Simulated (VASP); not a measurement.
# Bi2Se3 (R-3m) in VASP: notebook, part 2 of 3

VASP 6.6.1.

## (3) Electric field gradients, PBEsol

The input, INCAR:

```
PREC     = Accurate       # precision mode
ENCUT    = 520            # plane-wave cutoff, eV
EDIFF    = 1E-8           # SCF threshold, eV
ISMEAR   = -1             # smearing method
SIGMA    = 0.03           # smearing width, eV
LREAL    = F              # projectors in reciprocal space
LASPH    = T              # aspherical terms in the spheres
NELM     = 80             # most SCF steps
ALGO     = Normal         # electronic algorithm
ISIF     = 2              # what is computed and relaxed
LWAVE    = F              # write WAVECAR
LCHARG   = F              # write CHGCAR
GGA      = PS             # functional
LEFG     = T            
NBANDS   = 32             # bands
```

The input, KPOINTS:

```
Automatic mesh
0
Gamma
  6 6 6
```

The input, POSCAR:

```
Bi2Se3
1.0
    2.0714992968      1.1959806766      9.5453300000
   -2.0714992968      1.1959806766      9.5453300000
    0.0000000000     -2.3919613533      9.5453300000
Bi Se
2 3
Direct
    0.4008000000      0.4008000000      0.4008000000
    0.5992000000      0.5992000000      0.5992000000
    0.0000000000      0.0000000000      0.0000000000
    0.2117000000      0.2117000000      0.2117000000
    0.7883000000      0.7883000000      0.7883000000
```

Potentials or basis: VASP PAW PBE potentials, release 64 (Bi_d, Se).

The run is started by

```sh
cat potpaw_PBE.64/Bi_d/POTCAR potpaw_PBE.64/Se/POTCAR > POTCAR
mpirun -np 1 vasp_std > vasp.out
```

OUTCAR:

```text
PREC = Accurate
   ENCUT = 520
   EDIFF = 1E-8
   ISMEAR = -1
   LREAL = F
   LASPH = T
   NELM = 80
   ISIF = 2
   GGA = PS

 ion  position               nearest neighbor table
   1  0.401  0.401  0.401-   5 2.85   5 2.85   5 2.85   3 3.07   3 3.07   3 3.07
   2  0.599  0.599  0.599-   4 2.85   4 2.85   4 2.85   3 3.07   3 3.07   3 3.07
   3  0.000  0.000  0.000-   2 3.07   1 3.07   2 3.07   2 3.07   1 3.07   1 3.07
   4  0.212  0.212  0.212-   2 2.85   2 2.85   2 2.85
   5  0.788  0.788  0.788-   1 2.85   1 2.85   1 2.85

  LATTYP: Found a trigonal (rhomboedric) cell.
 ALAT       =     9.8404676680
 COS(alpha) =     0.9113725817

  Lattice vectors:

 A1 = (   2.0714992968,   1.1959806766,   9.5453300000)
 A2 = (  -2.0714992968,   1.1959806766,   9.5453300000)
 A3 = (   0.0000000000,  -2.3919613533,   9.5453300000)

Analysis of symmetry for initial positions (statically):
=====================================================================
 Subroutine PRICEL returns:
 Original cell was already a primitive cell.

 Routine SETGRP: Setting up the symmetry group for a
 trigonal (rhombohedral) supercell.

 Subroutine GETGRP returns: Found 12 space group operations
 (whereof 12 operations were pure point group operations)
 out of a pool of 12 trial point group operations.

The static configuration has the point symmetry D_3d.

Analysis of symmetry for dynamics (positions and initial velocities):
=====================================================================
 Subroutine PRICEL returns:
 Original cell was already a primitive cell.

 Routine SETGRP: Setting up the symmetry group for a
 trigonal (rhombohedral) supercell.

 Subroutine GETGRP returns: Found 12 space group operations
 (whereof 12 operations were pure point group operations)
 out of a pool of 12 trial point group operations.

The dynamic configuration has the point symmetry D_3d.

 Subroutine INISYM returns: Found 12 space group operations
 (whereof 12 operations are pure point group operations),
 and found     1 'primitive' translations

----------------------------------------------------------------------------------------

                                     Primitive cell

  volume of cell :     141.8898

  direct lattice vectors                    reciprocal lattice vectors
     2.071499297  1.195980677  9.545330000     0.241371069  0.139355652  0.034921091
    -2.071499297  1.195980677  9.545330000    -0.241371069  0.139355652  0.034921091
     0.000000000 -2.391961353  9.545330000     0.000000000 -0.278711303  0.034921091

  length of vectors
     9.840467668  9.840467668  9.840467668     0.280890500  0.280890500  0.280890500

  position of ions in fractional coordinates (direct lattice)
     0.400800000  0.400800000  0.400800000
     0.599200000  0.599200000  0.599200000
     0.000000000  0.000000000  0.000000000
     0.211700000  0.211700000  0.211700000
     0.788300000  0.788300000  0.788300000

  ion indices of the primitive-cell ions
   primitive index   ion index
                 1           1
                 2           2
[... 95 lines left out ...]
     AMIX_MAG =   1.60;   BMIX_MAG =  1.00
  volume/ion in A,a.u.               =      28.38       191.50
  Fermi-wavevector in a.u.,A,eV,Ry     =   1.140700  2.155611 17.703860  1.301197
  Thomas-Fermi vector in A             =   2.277402
   LORBIT       =      0    0 simple, 1 ext, 2 COOP (PROOUT), +10 PAW based schemes
   GGA     = PS    functional components
   LHFCALC =     F    Hartree Fock is set to
   AEXX    =    0.0000 exact exchange contribution
   IVDW    =     0    specifies the selected vdW correction
   LEPSILON=     F    determine dielectric tensor
   LRPA    =     F    only Hartree local field effects (RPA)
 non-spin polarized calculation
  energy-cutoff  :      520.00
  volume of cell :      141.89
 maximum number of plane-waves:      3848
 NGX is ok and might be reduce to    80

 number of electron      47.9999997 magnetization

 Free energy of the ion-electron system (eV)
  ---------------------------------------------------
  ext. energy  EPLUGINS =         0.00000000
  ---------------------------------------------------
  free energy    TOTEN  =       -22.04967068 eV

  energy without entropy =      -22.04950492  energy(sigma->0) =      -22.04958780

 E-fermi :   4.8923     XC(G=0):  -9.6813

 val. band max:        4.8215365480   @ k =   0.0000   0.0000   0.0000
 cond. band min:       4.9630736517   @ k =   0.0000   0.0000   0.0000
 fundamental gap:      0.1415371037
 Fermi energy:         4.8923034499

 k-point     1 :       0.0000    0.0000    0.0000
  band No.  band energies     occupation
      1     -18.2055      2.00000
      2     -18.2055      2.00000
      3     -18.2037      2.00000
      4     -18.2037      2.00000
      5     -18.1951      2.00000
      6     -18.1925      2.00000
[... 829 lines left out ...]
     31       9.7417      0.00000
     32      11.2145      0.00000

 [... further k-points ...]

------------------------ aborting loop because EDIFF is reached ----------------------------------------

  FORCE on cell =-STRESS in cart. coord.  units (eV):
  Direction    XX          YY          ZZ          XY          YZ          ZX
  --------------------------------------------------------------------------------------
  -------------------------------------------------------------------------------------
  Total       -0.2760964     -0.2760964     -0.2365607      0.0000000      0.0000000      0.0000000
  in kB       -3.1175983     -3.1175983     -2.6711732      0.0000000      0.0000000      0.0000000
  external PRESSURE =      -2.9687899 kB  Pullay stress =       0.0000000 kB

 VOLUME and BASIS-vectors are now :
 -----------------------------------------------------------------------------
  energy-cutoff  :      520.00
  volume of cell :      141.89
      direct lattice vectors                 reciprocal lattice vectors
     2.071499297  1.195980677  9.545330000     0.241371069  0.139355652  0.034921091
    -2.071499297  1.195980677  9.545330000    -0.241371069  0.139355652  0.034921091
     0.000000000 -2.391961353  9.545330000     0.000000000 -0.278711303  0.034921091

 POSITION                                       TOTAL-FORCE (eV/Angst)
 -----------------------------------------------------------------------------------
      0.00000     -0.00000     11.47730         0.000000      0.000000     -0.191426
      0.00000     -0.00000     17.15869         0.000000     -0.000000      0.191426
      0.00000      0.00000      0.00000         0.000000      0.000000      0.000000
      0.00000     -0.00000      6.06224         0.000000      0.000000     -0.097355
      0.00000     -0.00000     22.57375         0.000000     -0.000000      0.097355
 -----------------------------------------------------------------------------------
    total drift:                                0.000000      0.000000     -0.000000

  FREE ENERGIE OF THE ION-ELECTRON SYSTEM (eV)
  ---------------------------------------------------
  free  energy   TOTEN  =       -22.0496706822 eV

  energy  without entropy=      -22.0495049229  energy(sigma->0) =      -22.04958780

 Electric field gradients (V/A^2)
---------------------------------------------------------------------
 ion       V_xx      V_yy      V_zz      V_xy      V_xz      V_yz
---------------------------------------------------------------------
   1      -1.921    -1.921     3.842    -0.000    -0.000     0.000
   2      -1.921    -1.921     3.842    -0.000     0.000     0.000
   3     -36.408   -36.408    72.815     0.000     0.000     0.000
   4       6.498     6.498   -12.995    -0.000    -0.000     0.000
   5       6.498     6.498   -12.995     0.000     0.000     0.000
---------------------------------------------------------------------

 Electric field gradients after diagonalization (V/A^2)
 (convention: |V_zz| > |V_xx| > |V_yy|)
----------------------------------------------------------------------
 ion       V_xx      V_yy      V_zz     asymmetry (V_yy - V_xx)/ V_zz
----------------------------------------------------------------------
   1      -1.921    -1.921     3.842       0.000
   2      -1.921    -1.921     3.842       0.000
   3     -36.408   -36.408    72.815       0.000
   4       6.498     6.498   -12.995       0.000
   5       6.498     6.498   -12.995       0.000
----------------------------------------------------------------------

           NMR quadrupolar parameters

 Cq : quadrupolar parameter    Cq=e*Q*V_zz/h
 eta: asymmetry parameters     (V_yy - V_xx)/ V_zz
 Q  : nuclear electric quadrupole moment in mb (millibarn)
----------------------------------------------------------------------
 ion       Cq(MHz)       eta       Q (mb)
----------------------------------------------------------------------
   1       0.009       0.000       1.000
   2       0.009       0.000       1.000
   3       0.176       0.000       1.000
   4      -0.031       0.000       1.000
   5      -0.031       0.000       1.000
----------------------------------------------------------------------
```

Wall time 13 min (1 thread of Intel Xeon Platinum 8259CL at 2.50GHz (Skylake/Cascade Lake), shared host); peak memory 0.95 GiB.

Results:

- Free energy: -22.0497 eV
- Pressure: -0.3 GPa
- Largest force: 0.191 eV/Å
- Band gap on the k mesh: 0.14 eV
- Largest electric field gradient by atom: Bi +3.8; Se +72.8, -13.0 (each value once) V/Å²

Forces in eV/Å, atoms in the order of the input:
```
Bi   0.000  0.000 -0.191
Bi   0.000  0.000  0.191
Se   0.000  0.000  0.000
Se   0.000  0.000 -0.097
Se   0.000  0.000  0.097
```

Electric field gradients, principal values (V/Å²):
```csv
atom,least,middle,greatest (by size)
1 Bi,-1.921,-1.921,3.842
2 Bi,-1.921,-1.921,3.842
3 Se,-36.408,-36.408,72.815
4 Se,6.498,6.498,-12.995
5 Se,6.498,6.498,-12.995
```

Caveat: without QUAD_EFG the Cq values of the log hold for a quadrupole moment of 1 mb, not for the nuclei; the PAW data sets were made with another functional, which shifts forces and pressure a little; spin-orbit coupling is left out, which moves the levels of the heavy elements. A k mesh can miss the band edges.

## (4) Electric field gradients, PBEsol (equal xx and yy strain of +3 %)

The input, INCAR:

```
SYSTEM = Bi2Se3
PREC     = Accurate       ! precision mode
ENCUT    = 520            ! plane-wave cutoff, eV
EDIFF    = 1E-8           ! SCF threshold, eV
ISMEAR   = -1             ! smearing method
SIGMA    = 0.03           ! smearing width, eV
LREAL    = .FALSE.        ! projectors in reciprocal space
LASPH    = .TRUE.         ! aspherical terms in the spheres
NELM     = 80             ! most SCF steps
ALGO     = Normal         ! electronic algorithm
ISIF     = 2              ! what is computed and relaxed
LWAVE    = .FALSE.        ! write WAVECAR
LCHARG   = .FALSE.        ! write CHGCAR
GGA      = PS             ! functional
LEFG     = .TRUE.       
NBANDS   = 32             ! bands
```

The input, KPOINTS:

```
regular mesh
0
G
  6 6 6
  0 0 0
```

POSCAR: that of step 3 with these lines changed.

```diff
@@ -2,5 +2,5 @@
 1.0
-    2.0714992968      1.1959806766      9.5453300000
-   -2.0714992968      1.1959806766      9.5453300000
-    0.0000000000     -2.3919613533      9.5453300000
+    2.1336442757      1.2318600969      9.5453300000
+   -2.1336442757      1.2318600969      9.5453300000
+    0.0000000000     -2.4637201939      9.5453300000
 Bi Se
```

Potentials or basis: VASP PAW PBE potentials, release 64 (Bi_d, Se).

The run is started by

```sh
cat potpaw_PBE.64/Bi_d/POTCAR potpaw_PBE.64/Se/POTCAR > POTCAR
mpirun -np 1 vasp_std > vasp.out
```

OUTCAR:

```text
SYSTEM = Bi2Se3
   PREC = Accurate
   ENCUT = 520
   EDIFF = 1E-8
   ISMEAR = -1
   LREAL = .FALSE.
   LASPH = .TRUE.
   NELM = 80
   ISIF = 2
   GGA = PS

 ion  position               nearest neighbor table
   1  0.401  0.401  0.401-   5 2.91   5 2.91   5 2.91   3 3.13   3 3.13   3 3.13
   2  0.599  0.599  0.599-   4 2.91   4 2.91   4 2.91   3 3.13   3 3.13   3 3.13
   3  0.000  0.000  0.000-   2 3.13   1 3.13   2 3.13   2 3.13   1 3.13   1 3.13
   4  0.212  0.212  0.212-   2 2.91   2 2.91   2 2.91
   5  0.788  0.788  0.788-   1 2.91   1 2.91   1 2.91

  LATTYP: Found a trigonal (rhomboedric) cell.
 ALAT       =     9.8581561157
 COS(alpha) =     0.9063122859

  Lattice vectors:

 A1 = (   2.1336442757,   1.2318600969,   9.5453300000)
 A2 = (  -2.1336442757,   1.2318600969,   9.5453300000)
 A3 = (   0.0000000000,  -2.4637201939,   9.5453300000)

Analysis of symmetry for initial positions (statically):
=====================================================================
 Subroutine PRICEL returns:
 Original cell was already a primitive cell.

 Routine SETGRP: Setting up the symmetry group for a
 trigonal (rhombohedral) supercell.

 Subroutine GETGRP returns: Found 12 space group operations
 (whereof 12 operations were pure point group operations)
 out of a pool of 12 trial point group operations.

The static configuration has the point symmetry D_3d.

Analysis of symmetry for dynamics (positions and initial velocities):
=====================================================================
 Subroutine PRICEL returns:
 Original cell was already a primitive cell.
[... 1015 lines left out ...]
  --------------------------------------------------------------------------------------
  -------------------------------------------------------------------------------------
  Total       -3.7442365     -3.7442365     -2.5820572      0.0000000      0.0000000      0.0000000
  in kB      -39.8518291    -39.8518291    -27.4821582      0.0000000      0.0000000      0.0000000
  external PRESSURE =     -35.7286054 kB  Pullay stress =       0.0000000 kB

 VOLUME and BASIS-vectors are now :
 -----------------------------------------------------------------------------
  energy-cutoff  :      520.00
  volume of cell :      150.53
      direct lattice vectors                 reciprocal lattice vectors
     2.133644276  1.231860097  9.545330000     0.234340844  0.135296749  0.034921091
    -2.133644276  1.231860097  9.545330000    -0.234340844  0.135296749  0.034921091
     0.000000000 -2.463720194  9.545330000     0.000000000 -0.270593499  0.034921091

 POSITION                                       TOTAL-FORCE (eV/Angst)
 -----------------------------------------------------------------------------------
      0.00000     -0.00000     11.47730        -0.000000      0.000000     -0.003308
      0.00000     -0.00000     17.15869        -0.000000     -0.000000      0.003308
      0.00000      0.00000      0.00000         0.000000      0.000000     -0.000000
      0.00000     -0.00000      6.06224        -0.000000     -0.000000      0.255195
      0.00000     -0.00000     22.57375        -0.000000      0.000000     -0.255195
 -----------------------------------------------------------------------------------
    total drift:                                0.000000      0.000000     -0.000000

  FREE ENERGIE OF THE ION-ELECTRON SYSTEM (eV)
  ---------------------------------------------------
  free  energy   TOTEN  =       -21.9307362191 eV

  energy  without entropy=      -21.9304829265  energy(sigma->0) =      -21.93060957

 Electric field gradients (V/A^2)
---------------------------------------------------------------------
 ion       V_xx      V_yy      V_zz      V_xy      V_xz      V_yz
---------------------------------------------------------------------
   1       1.312     1.312    -2.624    -0.000    -0.000     0.000
   2       1.312     1.312    -2.624     0.000     0.000     0.000
   3     -26.542   -26.542    53.084    -0.000     0.000     0.000
   4      11.240    11.240   -22.481    -0.000    -0.000     0.000
   5      11.240    11.240   -22.481     0.000     0.000     0.000
---------------------------------------------------------------------

 Electric field gradients after diagonalization (V/A^2)
 (convention: |V_zz| > |V_xx| > |V_yy|)
----------------------------------------------------------------------
 ion       V_xx      V_yy      V_zz     asymmetry (V_yy - V_xx)/ V_zz
----------------------------------------------------------------------
   1       1.312     1.312    -2.624       0.000
   2       1.312     1.312    -2.624       0.000
   3     -26.542   -26.542    53.084       0.000
   4      11.240    11.240   -22.481       0.000
   5      11.240    11.240   -22.481       0.000
----------------------------------------------------------------------

           NMR quadrupolar parameters

 Cq : quadrupolar parameter    Cq=e*Q*V_zz/h
 eta: asymmetry parameters     (V_yy - V_xx)/ V_zz
 Q  : nuclear electric quadrupole moment in mb (millibarn)
----------------------------------------------------------------------
 ion       Cq(MHz)       eta       Q (mb)
----------------------------------------------------------------------
   1      -0.006       0.000       1.000
   2      -0.006       0.000       1.000
   3       0.128       0.000       1.000
   4      -0.054       0.000       1.000
   5      -0.054       0.000       1.000
----------------------------------------------------------------------
```

It took 17 min on 1 thread of Oxide Virtual Turin-like, shared host; peak memory 0.91 GiB.

Results:

```
Free energy                             : -21.9307 eV
Pressure                                : -3.6 GPa
Largest force                           : 0.255 eV/Å
Band gap on the k mesh                  : 0.10 eV
Largest electric field gradient by atom : Bi -2.6; Se +53.1, -22.5 (each value once) V/Å²
```

Forces in eV/Å, atoms in the order of the input:
```
Bi   0.000  0.000 -0.003
Bi   0.000  0.000  0.003
Se   0.000  0.000  0.000
Se   0.000  0.000  0.255
Se   0.000  0.000 -0.255
```

Electric field gradients, principal values (V/Å²):
| atom | least | middle | greatest (by size) |
| --- | --- | --- | --- |
| 1 Bi | 1.312 | 1.312 | -2.624 |
| 2 Bi | 1.312 | 1.312 | -2.624 |
| 3 Se | -26.542 | -26.542 | 53.084 |
| 4 Se | 11.240 | 11.240 | -22.481 |
| 5 Se | 11.240 | 11.240 | -22.481 |

Caveat: the cell differs from its parent crystal (equal xx and yy strain of +3 %); the cell stands under tension; without QUAD_EFG the Cq values of the log hold for a quadrupole moment of 1 mb, not for the nuclei; the PAW data sets were made with another functional, which shifts forces and pressure a little; spin-orbit coupling is left out, which moves the levels of the heavy elements. A k mesh can miss the band edges.

(Part 2 of 3 ends here.)
